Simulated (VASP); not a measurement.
Input of a VASP 6.6.1 run:

POSCAR

```
Nb
1.0
    2.8324982268      0.0000000000      0.0000000000
   -1.4162491134      2.4530154206      0.0000000000
    0.0000000000      0.0000000000      5.1886177304
Nb
2
Direct
    0.3333333333      0.6666666667      0.2500000000
    0.6666666667      0.3333333333      0.7500000000
```

The input INCAR.step1:

```
ALGO = Normal ; EDIFF = 1E-4
ENCUT = 520 ; GGA = PE
ISMEAR = 0 ; LASPH = T
LCHARG = F ; LREAL = F
LWAVE = T ; NBANDS = 20
NELM = 80 ; PREC = Accurate
SIGMA = 0.1
```

Contents of INCAR.step2:

```
ALGO = Normal ; EDIFF = 1E-7
ENCUT = 520 ; ISIF = 2
ISMEAR = 0 ; ISTART = 1
LASPH = T ; LCHARG = F
LMIXTAU = T ; LREAL = F
LWAVE = F ; METAGGA = R2SCAN
NBANDS = 20 ; NELM = 80
PREC = Accurate ; SIGMA = 0.1
```

Contents of KPOINTS:

```
k-points
0
Gamma
  18 18 8
```

Potentials or basis: VASP PAW PBE potentials, release 64 (Nb_sv).

Launch:

```console
$ cat potpaw_PBE.64/Nb_sv/POTCAR > POTCAR
$ cp INCAR.step1 INCAR
$ mpirun -np 1 vasp_std > vasp.out
$ cp INCAR.step2 INCAR
$ mpirun -np 1 vasp_std > vasp.out
```

**Question.** Estimate the pressure.

**Answer.** 4.8 GPa.

**Question.** Predict the band gap on the k mesh.

**Answer.** Zero (bands 13 and 14 overlap by 3.13 eV).

Caveat: the cell stands under pressure; the PAW data sets were made with another functional, which shifts forces and pressure a little.

Run time: the r2SCAN single point behind this (2 atoms in its input) took 2.9 min of wall time on one MPI rank of Intel Xeon 6975P-C (Granite Rapids). The host was shared with other jobs, which can slow a run.
